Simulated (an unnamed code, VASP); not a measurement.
One calculation of BO, two programs

```xyz
8
Lattice="3.7263 0.0000 0.0000 0.0000 3.7263 0.0000 0.0000 0.0000 3.7263" Properties=species:S:1:pos:R:3 pbc="T T T"
B     0.4993    0.4993    0.4993
B     1.3638    3.2270    2.3625
B     2.3625    1.3638    3.2270
B     3.2270    2.3625    1.3638
O     3.1468    3.1468    3.1468
O     2.4426    0.5794    1.2837
O     1.2837    2.4426    0.5794
O     0.5794    1.2837    2.4426
```

Alike in both runs: task relaxation of cell and atoms; functional PBE; k mesh 6 × 6 × 6; occupations gaussian, width 0.1 eV; no spin polarisation.

|  | VASP | unnamed code |
| --- | --- | --- |
| version | VASP 6.6.1 | unnamed code |
| potentials or method | VASP PAW PBE potentials, release 64 (B, O), cutoff 600 eV | scalar-relativistic, plane waves, PAW |
| valence electrons in the cell | 36 | 36 |

|  | VASP | unnamed code | unnamed code less VASP |
| --- | --- | --- | --- |
| gap on the k mesh at the Fermi level, each at its own relaxed structure (eV) | none | none | - |
| relaxed volume (Å³/atom) | 10.45 | 11.63 | +1.182 |
| relaxed length of the cell vector where the two differ most in proportion (Å) | 4.372 | 4.531 | +0.1591 |

A gap of «none» marks a metal or a gap that the smearing closes. One of these differences is far larger than is usual between the two programs; its cause wasn't traced.

Noted on VASP's run: the volume moved by over 15 %.

Time and hardware:

|  | VASP | unnamed code |
| --- | --- | --- |
| wall time | not given | 133 s |
| run on | 1 core | 1 thread |
| processor | Intel Xeon Platinum 8488C (Sapphire Rapids) | Intel Xeon Platinum 8259CL (Skylake/Cascade Lake) |
| launch command | `mpirun -np 1 vasp_std > vasp.out` | `dft run input.yaml --threads 1 --pin off --max-ram 2560MiB --backend cpu --events-out ev --progress --plain --runs-dir out` |

Each time is that of a single run on a host shared with other jobs, which can slow it. The unnamed code's time covers its whole relaxation, of 22 steps. The unnamed code was a development build.
